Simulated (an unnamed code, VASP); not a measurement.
In: VASP beside the unnamed code

```
In
1.0
     0.00000    2.30730    2.30730
     2.30730    0.00000    2.30730
     2.30730    2.30730    0.00000
In
1
Direct
  0.00000 0.00000 0.00000
```

Alike in both runs: functional LDA; k mesh 12 × 12 × 12; occupations fermi-dirac, width 0.1 eV; no spin polarisation.

The unnamed code relaxed the structure, and its values are those at the end. VASP's run is a single point on that final structure, the one shown.

```csv
,VASP,unnamed code
version,VASP 6.6.1,unnamed code
potentials or method,"VASP PAW LDA potentials, release 64 (In_d), cutoff 520 eV","plane waves (420 eV) with PAW, scalar-relativistic"
valence electrons in the cell,13,13
```

```tsv
	VASP	unnamed code	unnamed code less VASP
pressure (GPa)	0.1	0.0	-0.03
```

LDA's correlation is that of Perdew and Zunger in VASP and of Perdew and Wang (1992) in the unnamed code.
